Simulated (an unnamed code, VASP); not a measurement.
## LiS4 in VASP and in the unnamed code

INCAR

```
SYSTEM = LiS4
PREC = Accurate ; ENCUT = 600
EDIFF = 1E-6 ; ISMEAR = 0
SIGMA = 0.1 ; LREAL = .False.
LASPH = .True. ; NELM = 100
ALGO = Normal ; ISIF = 3
LWAVE = .False. ; LCHARG = .False.
GGA = PE ; IBRION = 2
NSW = 100 ; EDIFFG = -0.01
```

File KPOINTS:

```
regular mesh
0
Gamma
  8 8 10
  0 0 0
```

POSCAR

```
LiS4
1.0
    4.9666331796      0.0000000000      0.0000000000
    0.0000000000      4.9666331796      0.0000000000
    0.0000000000      0.0000000000      4.0035093687
Li S
1 4
Direct
    0.0000000000      0.0000000000      0.0000000000
    0.2720294505      0.2720294505      0.5000000000
    0.7279705495      0.7279705495      0.5000000000
    0.7279705495      0.2720294505      0.5000000000
    0.2720294505      0.7279705495      0.5000000000
```

Input for the unnamed code:

```yaml
crystal:
  lattice:
    - [4.9666331796, 0.0, 0.0]
    - [0.0, 4.9666331796, 0.0]
    - [0.0, 0.0, 4.0035093687]
  atoms:
    - { symbol: Li, position: [0.0, 0.0, 0.0] }
    - { symbol: S, position: [0.2720294505, 0.2720294505, 0.5] }
    - { symbol: S, position: [0.7279705495, 0.7279705495, 0.5] }
    - { symbol: S, position: [0.7279705495, 0.2720294505, 0.5] }
    - { symbol: S, position: [0.2720294505, 0.7279705495, 0.5] }
basis:
  ecutwfc: 420
kpoints:
  mp_grid: { grid: [8, 8, 10] }
hamiltonian:
  xc: pbe
scf:
  occupations: { method: gaussian, width: 0.1 }
output:
  forces: true
  stress: true
  eigenvalues: true
relax:
  adjacent_minimum: "off"
  f_tol: 0.01
  max_steps: 80
  cell: { stress_tol: 0.05 }
```

Alike in both runs: task relaxation of cell and atoms; functional PBE; k mesh 8 × 8 × 10; occupations gaussian, width 0.1 eV; no spin polarisation.

|  | VASP | unnamed code |
| --- | --- | --- |
| version | VASP 6.6.1 | unnamed code |
| potentials or method | VASP PAW PBE potentials, release 64 (Li_sv, S), cutoff 600 eV | scalar-relativistic, plane waves, PAW |
| valence electrons in the cell | 27 | 27 |

```tsv
	VASP	unnamed code	unnamed code less VASP
gap on the k mesh at the Fermi level, each at its own relaxed structure (eV)	none	none	-
relaxed volume (Å³/atom)	19.52	19.58	+0.060
relaxed cell length with the largest relative difference (Å)	3.894	3.903	+0.0092
```

A gap of «none» marks a metal or a gap that the smearing closes.

Noted on VASP's run: the cutoff is short for stress, so the pressure is rough.

Cost of the runs:

|  | VASP | unnamed code |
| --- | --- | --- |
| wall time | not given | 60 s |
| run on | 1 core | 1 thread |
| processor | Intel Xeon 6975P-C (Granite Rapids) | Arm Neoverse V2 |
| launch command | `mpirun -np 1 vasp_std > vasp.out` | `dft run input.yaml --threads 1 --pin off --max-ram 2048MiB --backend cpu --events-out ev --progress --plain --runs-dir out` |

Each run was timed once on a shared host, so it is rough. The unnamed code's time covers its whole relaxation, of 7 steps. The unnamed code was a development build.
